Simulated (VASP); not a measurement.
Set up this calculation in VASP 6.6.1, as the native input.

```yaml
Task: single point
Functional: PBEsol
Potentials_or_basis: VASP PAW PBE potentials, release 64 (Rh_pv)
Cutoff: 520 eV
k_mesh: 20 × 20 × 14
Occupations: gaussian, width 0.1 eV
Spin: no spin polarisation
Dipole_correction: no
Further_INCAR_settings: ALGO = Fast; EDIFF = 1e-06; NBANDS = 22
```

The structure of Rh lies in POSCAR:

```
Rh
1.0
    1.8333012481      1.8333012481      0.0000000000
   -1.9041762964      1.9041762964      0.0000000000
    0.0000000000      0.0000000000      3.8083525928
Rh
2
Direct
    0.0000000000      0.0000000000      0.0000000000
    0.5000000000      0.5000000000      0.5000000000
```

This cell differs from its parent crystal: uniaxial strain along a: -3.0 %.

The input as run:

INCAR

```
PREC = Accurate
ENCUT = 520
EDIFF = 1E-6
ISMEAR = 0
SIGMA = 0.1
LREAL = F
LASPH = T
NELM = 100
ALGO = Fast
ISIF = 2
LWAVE = F
LCHARG = F
GGA = PS
NBANDS = 22
```

KPOINTS

```
Automatic mesh
0
Gamma
  20 20 14
```

Potentials or basis: VASP PAW PBE potentials, release 64 (Rh_pv).

Command:

```bash
$ cat potpaw_PBE.64/Rh_pv/POTCAR > POTCAR
$ mpirun -np 1 vasp_std > vasp.out
```

Results of the run:

* Pressure: 5.2 GPa
* Band gap on the k mesh: zero (bands 15 and 16 overlap by 2.65 eV)

Caveat: the cell differs from its parent crystal (uniaxial strain along a: -3.0 %); the stress differs along the axes, from 1 to 7 GPa; the PAW data sets were made with another functional, which shifts forces and pressure a little.

It took 2.7 min on 1 thread of Intel(R) Xeon(R) 6975P-C (Granite Rapids), on a shared host, peak memory 0.49 GiB.
